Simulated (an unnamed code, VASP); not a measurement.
## Two plane-wave programs on CsTaSb2

```
CELL_PARAMETERS angstrom
3.84907 0.00000 0.00000
-1.92453 3.33339 0.00000
0.00000 0.00000 17.22660
ATOMIC_POSITIONS crystal
Cs 0.33333 0.66667 0.75000
Cs 0.66667 0.33333 0.25000
Ta 0.00000 0.00000 0.50000
Ta 0.00000 0.00000 0.00000
Sb 0.33333 0.66667 0.41400
Sb 0.66667 0.33333 0.91400
Sb 0.66667 0.33333 0.58600
Sb 0.33333 0.66667 0.08600
```

Alike in both runs: task relaxation of cell and atoms; functional PBE; k mesh 6 × 6 × 1; occupations gaussian, width 0.1 eV; no spin polarisation.

```csv
,VASP,unnamed code
version,VASP 6.6.1,unnamed code
potentials or method,"VASP PAW PBE potentials, release 64 (Cs_sv, Ta_pv, Sb)","scalar-relativistic, plane waves, PAW"
plane-wave cutoff (eV),600,420
valence electrons in the cell,60,104
```

```tsv
	VASP	unnamed code	unnamed code less VASP
gap on the k mesh at the Fermi level, each at its own relaxed structure (eV)	none	none	-
relaxed volume (Å³/atom)	32.11	31.97	-0.135
relaxed length of the cell vector where the two differ most in proportion (Å)	18.448	18.398	-0.0506
```

A gap of «none» marks a metal or a gap that the smearing closes. VASP's potentials hold 60 valence electrons a cell and the unnamed code's 104, so a difference there can come from the potentials and not from the codes.

The k mesh is coarse, so the values compare programs but aren't converged. Neither program's run includes spin-orbit coupling. Noted on VASP's run: the volume moved by over 15 %.

How long it took:

- unnamed code: 37 s of wall time on 1 thread of an Arm Neoverse V1, started by `dft run input.yaml --threads 1 --pin off --max-ram 2560MiB --backend cpu --events-out ev --progress --plain --runs-dir out`.

Each time is that of a single run on a shared host, so it is rough. The unnamed code's time covers its whole relaxation, of 5 steps. The unnamed code was a development build.
